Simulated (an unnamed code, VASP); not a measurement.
# One calculation of CsBH3, two programs

```xyz
5
Lattice="4.0853 0.0000 0.0000 0.0000 4.0853 0.0000 0.0000 0.0000 4.0853" Properties=species:S:1:pos:R:3 pbc="T T T"
Cs    2.0426    2.0426    2.0426
B     0.0000    0.0000    0.0000
H     2.0426    0.0000    0.0000
H     0.0000    2.0426    0.0000
H     0.0000    0.0000    2.0426
```

Alike in both runs: task relaxation of cell and atoms; functional PBE; k mesh 4 × 4 × 4; occupations gaussian, width 0.1 eV; no spin polarisation.

|  | VASP | unnamed code |
| --- | --- | --- |
| version | VASP 6.6.1 | unnamed code |
| potentials or method | VASP PAW PBE potentials, release 64 (Cs_sv, B, H), cutoff 600 eV | scalar-relativistic, plane waves, PAW |
| valence electrons in the cell | 15 | 15 |

```tsv
	VASP	unnamed code	unnamed code less VASP
gap on the k mesh at the Fermi level, each at its own relaxed structure (eV)	none	none	-
relaxed volume (Å³/atom)	10.85	10.84	-0.008
relaxed cell length with the largest relative difference (Å)	3.785	3.784	-0.0009
```

A gap of «none» marks a metal or a gap that the smearing closes.

The k mesh is coarse, so the values compare programs but aren't converged. Neither program's run includes spin-orbit coupling. Noted on VASP's run: the volume moved by over 15 %.

How long it took:

- unnamed code: 5 s of wall time on 1 thread of an Arm Neoverse V1, started by `dft run input.yaml --threads 1 --pin off --max-ram 2048MiB --backend cpu --events-out ev --progress --plain --runs-dir out`.

Each run was timed once on a host shared with other jobs, which can slow it. The unnamed code's time covers its whole relaxation, of 5 steps. The unnamed code was a development build. These times show the scale of the cost.
